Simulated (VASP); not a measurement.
# TePdSe in VASP: relaxation of the atoms with PBE+D3(BJ)

Aim: the relaxation of the atoms of TePdSe with PBE+D3(BJ).

All numbers are computed with VASP 6.6.1; they aren't measurements. Logs are shortened: lines on timing, memory, paths and dates and some standing lists are left out, and cuts for length are marked.

**1. The cell of the first run**

The cell holds a slab with vacuum, 6 atoms: a = 3.684 Å, b = 3.684 Å, c = 23.630 Å, α = 90.00°, β = 90.00°, γ = 120.00°.

**2. Relaxation of the atoms, PBE+D3(BJ) (layers slid over each other)**

INCAR

```
PREC     = Accurate       # precision mode
ENCUT    = 450            # plane-wave cutoff, eV
EDIFF    = 1E-7           # SCF threshold, eV
ISMEAR   = 0              # smearing method
SIGMA    = 0.1            # smearing width, eV
LREAL    = False          # projectors in reciprocal space
LASPH    = True           # aspherical terms in the spheres
NELM     = 120            # most SCF steps
ALGO     = Normal         # electronic algorithm
ISIF     = 2              # what is computed and relaxed
LWAVE    = False          # write WAVECAR
LCHARG   = False          # write CHGCAR
LDIPOL   = True         
IDIPOL   = 3            
DIPOL    = 0.5 0.5 0.380
GGA      = PE             # functional
IVDW     = 12             # dispersion correction
IBRION   = 2              # ionic algorithm
NSW      = 40             # ionic steps
EDIFFG   = -0.003         # ionic threshold
GGA_COMPAT= False        
NELMIN   = 4            
NELMDL   = -8
```

KPOINTS

```
Automatic mesh
0
Gamma
  9 9 1
```

POSCAR

```
TePdSe
1.0
    3.6840131876      0.0000000000      0.0000000000
   -1.8420065938      3.1904490083      0.0000000000
    0.0000000000      0.0000000000     23.6296273509
Pd Se Te
2 2 2
Selective dynamics
Direct
    0.0000000000      0.0000000000      0.2622284125  F F T
    0.6666666667      1.8333333333      0.5037504658  F F T
    0.3333333333      0.6666666667      0.3225094571  F F T
    0.3333333333      1.1666666667      0.5642132173  F F T
    0.3333333333      0.6666666667      0.1904388898  F F F
    0.3333333333      1.1666666667      0.4349459440  F F T
```

Potentials or basis: VASP PAW PBE potentials, release 64 (Pd, Se, Te).

On the command line:

```bash
$ cat potpaw_PBE.64/Pd/POTCAR potpaw_PBE.64/Se/POTCAR potpaw_PBE.64/Te/POTCAR > POTCAR
$ mpirun -np 1 vasp_std > vasp.out
```

OUTCAR:

```text
PREC = Accurate
   ENCUT = 450
   EDIFF = 1E-7
   ISMEAR = 0
   LREAL = False
   LASPH = True
   NELM = 120
   ISIF = 2
   GGA = PE
   IVDW = 12
   IBRION = 2
   NSW = 40
   EDIFFG = -0.003
   NELMIN = 4
   NELMDL = -8
 IVDW          = 12

 ion  position               nearest neighbor table
   1  0.000  0.000  0.262-   3 2.56   3 2.56   3 2.56   5 2.72   5 2.72   5 2.72
   2  0.667  0.833  0.504-   4 2.56   4 2.56   4 2.56   6 2.68   6 2.68   6 2.68
   3  0.333  0.667  0.323-   1 2.56   1 2.56   1 2.56   5 3.12   6 3.23   6 3.23
   4  0.333  0.167  0.564-   2 2.56   2 2.56   2 2.56   6 3.05
   5  0.333  0.667  0.190-   1 2.72   1 2.72   1 2.72   3 3.12
   6  0.333  0.167  0.435-   2 2.68   2 2.68   2 2.68   4 3.05   3 3.23   3 3.23

  LATTYP: Found a hexagonal cell.
 ALAT       =     3.6840131876
 C/A-ratio  =     6.4140995560

  Lattice vectors:

 A1 = (   3.6840131876,   0.0000000000,   0.0000000000)
 A2 = (  -1.8420065938,   3.1904490083,   0.0000000000)
 A3 = (   0.0000000000,   0.0000000000,  23.6296273509)

Analysis of symmetry for initial positions (statically):
=====================================================================
 Subroutine PRICEL returns:
 Original cell was already a primitive cell.

 Routine SETGRP: Setting up the symmetry group for a
 hexagonal supercell.

 Subroutine GETGRP returns: Found  2 space group operations
 (whereof  2 operations were pure point group operations)
 out of a pool of 24 trial point group operations.

The static configuration has the point symmetry C_1h.

Analysis of symmetry for dynamics (positions and initial velocities):
=====================================================================
 Subroutine PRICEL returns:
 Original cell was already a primitive cell.

 Routine SETGRP: Setting up the symmetry group for a
 hexagonal supercell.

 Subroutine GETGRP returns: Found  2 space group operations
 (whereof  2 operations were pure point group operations)
 out of a pool of 24 trial point group operations.

The dynamic configuration has the point symmetry C_1h.

Analysis of constrained symmetry for selective dynamics:
=====================================================================
 Subroutine PRICEL returns:
 Original cell was already a primitive cell.

 Routine SETGRP: Setting up the symmetry group for a
 hexagonal supercell.

 Subroutine GETGRP returns: Found  2 space group operations
 (whereof  2 operations were pure point group operations)
 out of a pool of 24 trial point group operations.

The constrained configuration has the point symmetry C_1h.
[... 123 lines left out ...]
   IALGO  =     38    algorithm
   IMIX   =      4    mixing-type and parameters
     AMIX     =   0.40;   BMIX     =  1.00
     AMIX_MAG =   1.60;   BMIX_MAG =  1.00
  volume/ion in A,a.u.               =      46.29       312.37
  Fermi-wavevector in a.u.,A,eV,Ry     =   0.885827  1.673971 10.676358  0.784690
  Thomas-Fermi vector in A             =   2.006913
   LORBIT       =      0    0 simple, 1 ext, 2 COOP (PROOUT), +10 PAW based schemes
   GGA     = PE    functional components
   LHFCALC =     F    Hartree Fock is set to
   AEXX    =    0.0000 exact exchange contribution
   IVDW    =    12    specifies the selected vdW correction
   LEPSILON=     F    determine dielectric tensor
   LRPA    =     F    only Hartree local field effects (RPA)
 conjugate gradient relaxation of ions
 non-spin polarized calculation
 Gauss-broadening in eV      SIGMA  =   0.10
  energy-cutoff  :      450.00
  volume of cell :      277.73
 maximum number of plane-waves:      6069
 NGX is ok and might be reduce to    28
   NGX = 13   NGY = 13   NGZ = 81

 dipolmoment           0.000000      0.000000     -0.156370 electrons x Angstroem

--------------------------------------- Ionic step        1  -------------------------------------------

 number of electron      44.0000000 magnetization

 Free energy of the ion-electron system (eV)
  ---------------------------------------------------
  ext. energy  EPLUGINS =         0.00000000
  ---------------------------------------------------
  free energy    TOTEN  =       -24.18300990 eV

  energy without entropy =      -24.16572283  energy(sigma->0) =      -24.17436636

------------------------ aborting loop because EDIFF is reached ----------------------------------------

 Edisp (eV)   -2.40221

 E8    (eV) :    -1.0873
[... 117 lines left out ...]
  FREE ENERGIE OF THE ION-ELECTRON SYSTEM (eV)
  ---------------------------------------------------
  free  energy   TOTEN  =       -26.5926479429 eV

  energy  without entropy=      -26.5746313178  energy(sigma->0) =      -26.58363963

[... ionic steps 4 to 16 ...]

--------------------------------------- Ionic step       17  -------------------------------------------

 number of electron      44.0000001 magnetization

------------------------ aborting loop because EDIFF is reached ----------------------------------------
[... 83 lines left out ...]
--------------------------------------- Ionic step       19  -------------------------------------------

 number of electron      44.0000001 magnetization

 dipolmoment           0.000000      0.000000      0.041420 electrons x Angstroem

 Free energy of the ion-electron system (eV)
  ---------------------------------------------------
  ext. energy  EPLUGINS =         0.00000000
  ---------------------------------------------------
  free energy    TOTEN  =       -24.16191218 eV

  energy without entropy =      -24.14769114  energy(sigma->0) =      -24.15480166

 E-fermi :   0.9390     XC(G=0):  -5.6276

 val. band max:        0.9328236921   @ k =   0.0000   0.2222   0.0000
 cond. band min:       0.9854584959   @ k =   0.1111   0.1111   0.0000
 fundamental gap:      0.0526348038
 Fermi energy:         0.9389779143

 k-point     1 :       0.0000    0.0000    0.0000
  band No.  band energies     occupation
      1     -13.5358      2.00000
      2     -12.8936      2.00000
      3     -11.5970      2.00000
      4     -10.9896      2.00000
      5      -5.3699      2.00000
      6      -4.0918      2.00000
[... 685 lines left out ...]
     25       1.9231      0.00000
     26       2.7003      0.00000

 [... further k-points ...]

------------------------ aborting loop because EDIFF is reached ----------------------------------------

 vacuum level on the upper side and lower side of the slab       (xc-potential included)         0.271        -0.360

 Edisp (eV)   -2.45217

 E8    (eV) :    -1.1103

  FORCE on cell =-STRESS in cart. coord.  units (eV):
  Direction    XX          YY          ZZ          XY          YZ          ZX
  --------------------------------------------------------------------------------------
  -------------------------------------------------------------------------------------
  Total       0.52358     0.60322    -0.01625    -0.06897     0.15068     0.26098
  in kB       3.02038     3.47979    -0.09375    -0.39787     0.86923     1.50555
  external pressure =        2.14 kB  Pullay stress =        0.00 kB
[... 21 lines left out ...]
  FREE ENERGIE OF THE ION-ELECTRON SYSTEM (eV)
  ---------------------------------------------------
  free  energy   TOTEN  =       -26.6140791148 eV

  energy  without entropy=      -26.5998580781  energy(sigma->0) =      -26.60696860

 reached required accuracy - stopping structural energy minimisation

 vacuum level on the upper side and lower side of the slab         6.040         5.391
```

CONTCAR:

```text
TePdSe
   1.00000000000000
     3.6840131876000002    0.0000000000000000    0.0000000000000000
    -1.8420065938000001    3.1904490082999999    0.0000000000000000
     0.0000000000000000    0.0000000000000000   23.6296273509000017
  Pd              Se              Te
     2     2     2
Selective dynamics
Direct
     0.0000000000000000    0.0000000000000000    0.2616448869114658   F   F   T
     0.6666666667000030    0.8333333332999970    0.4951768404833385   F   F   T
     0.3333333332999970    0.6666666667000030    0.3230814905407060   F   F   T
     0.3333333332999970    0.1666666667000030    0.5558695407595420   F   F   T
     0.3333333332999970    0.6666666667000030    0.1904388897999993   F   F   F
     0.3333333332999970    0.1666666667000030    0.4263717503731806   F   F   T

  0.00000000E+00  0.00000000E+00  0.00000000E+00
  0.00000000E+00  0.00000000E+00  0.00000000E+00
  0.00000000E+00  0.00000000E+00  0.00000000E+00
  0.00000000E+00  0.00000000E+00  0.00000000E+00
  0.00000000E+00  0.00000000E+00  0.00000000E+00
  0.00000000E+00  0.00000000E+00  0.00000000E+00
```

Run time: 77 min. Hardware: 1 thread of Intel Xeon 8259CL, shared host; peak memory 0.5 GiB.

What came out:

* Free energy: -26.6141 eV
* Energy gained by relaxing: 4.8 meV/atom
* Ionic steps: 19
* Band gap on the k mesh: zero (bands 22 and 23 overlap by 1.10 eV)
* Dispersion energy per atom: -0.409 eV

Step by step:
| step | energy change (eV) | largest force on free atoms (eV/Å) | pressure (GPa) |
| --- | --- | --- | --- |
| 1 | 0.0000 | 0.1911 | -0.07 |
| 2 | -0.0029 | 0.1418 | -0.15 |
| 3 | -0.0074 | 0.1303 | -0.40 |
| 4 | -0.0076 | 0.1578 | -0.46 |
| 5 | -0.0104 | 0.1238 | -0.45 |
| 6 | -0.0132 | 0.1100 | -0.43 |
| 7 | -0.0155 | 0.0652 | -0.35 |
| 8 | -0.0172 | 0.1357 | -0.24 |
| 9 | -0.0192 | 0.1212 | -0.20 |
| 10 | -0.0240 | 0.0731 | -0.10 |
| 11 | -0.0278 | 0.0853 | 0.12 |
| 12 | -0.0285 | 0.0435 | 0.27 |
| 13 | -0.0288 | 0.0203 | 0.21 |
| 14 | -0.0288 | 0.0107 | 0.23 |
| 15 | -0.0288 | 0.0099 | 0.23 |
| 16 | -0.0289 | 0.0050 | 0.22 |
| 17 | -0.0289 | 0.0062 | 0.22 |
| 18 | -0.0289 | 0.0038 | 0.21 |
| 19 | -0.0289 | 0.0026 | 0.21 |

Final structure:
```
Pd Se Te
1.0
     3.68401    0.00000    0.00000
    -1.84201    3.19045    0.00000
     0.00000    0.00000   23.62963
Pd Se Te
2 2 2
Direct
  0.00000 0.00000 0.26164
  0.66667 0.83333 0.49518
  0.33333 0.66667 0.32308
  0.33333 0.16667 0.55587
  0.33333 0.66667 0.19044
  0.33333 0.16667 0.42637
```

Levels at points of the mesh, in eV from the Fermi level:
| k point | band 20 | band 21 | band 22 | band 23 | band 24 | band 25 |
| --- | --- | --- | --- | --- | --- | --- |
| (0.00, 0.00, 0.00) | 0.43 | 0.76 | 0.77 | 1.41 | 1.57 | 1.59 |

Caveat: the cell differs from its parent crystal (layers slid over each other); spin-orbit coupling is left out, which moves the levels of the heavy elements.
